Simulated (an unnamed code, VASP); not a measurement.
**Two plane-wave programs on C**

The input INCAR:

```
  PREC = Accurate
  ENCUT = 600
  EDIFF = 1E-7
  ISMEAR = -1
  SIGMA = 0.05
  LREAL = F
  LASPH = T
  NELM = 60
  ALGO = Normal
  ISIF = 3
  LWAVE = F
  LCHARG = F
  GGA = RE
  IBRION = 2
  NSW = 80
  EDIFFG = -0.01
```

File KPOINTS:

```
regular mesh
0
Gamma
  8 8 3
```

Contents of POSCAR:

```
C
1.0
    2.4640014744      0.0000000000      0.0000000000
   -1.2320007372      2.1338878718      0.0000000000
    0.0000000000      0.0000000000      6.7110000000
C
4
Direct
    0.0000000000      0.0000000000      0.2500000000
    0.0000000000      0.0000000000      0.7500000000
    0.3333333333      0.6666666667      0.2500000000
    0.6666666667      0.3333333333      0.7500000000
```

Input for the unnamed code:

```yaml
crystal:
  lattice:
    - [2.4640014744, 0.0, 0.0]
    - [-1.2320007372, 2.1338878718, 0.0]
    - [0.0, 0.0, 6.711]
  atoms:
    - { symbol: C, position: [0.0, 0.0, 0.25] }
    - { symbol: C, position: [0.0, 0.0, 0.75] }
    - { symbol: C, position: [0.3333333333, 0.6666666667, 0.25] }
    - { symbol: C, position: [0.6666666667, 0.3333333333, 0.75] }
hamiltonian:
  xc: revpbe
  pseudopotentials:
    kind: paw
    paw:
      C: "pseudopotentials/C.paw"
basis:
  ecutwfc: 420
  fft_grid_basis: typed
kpoints:
  mp_grid: { grid: [8, 8, 3], shift: [0, 0, 0] }
magnetization:
  spin_polarized: false
scf:
  occupations: { method: fermi_dirac, width: 0.05 }
relax:
  max_steps: 60
  f_tol: 0.01
  cell: {}
```

Alike in both runs: task relaxation of cell and atoms; functional revPBE; k mesh 8 × 8 × 3; occupations fermi-dirac, width 0.05 eV; no spin polarisation.

```csv
,VASP,unnamed code
version,VASP 6.6.1,unnamed code
potentials or method,"VASP PAW PBE potentials, release 64 (C), cutoff 600 eV","plane waves (420 eV) with PAW, scalar-relativistic"
valence electrons in the cell,16,16
```

The unnamed code gave:

| Item | Value |
| --- | --- |
| relaxed volume (Å³/atom) | 13.52 |
| relaxed cell length with the largest relative difference (Å) | 10.197 |

Estimate VASP's values.

relaxed volume (Å³/atom): 11.01; relaxed cell length with the largest relative difference (Å): 8.307.

VASP's potentials were made for PBE, not for revPBE. One of these differences is far larger than is usual between the two programs; its cause wasn't traced.

Noted on VASP's run: the volume moved by over 15 %.
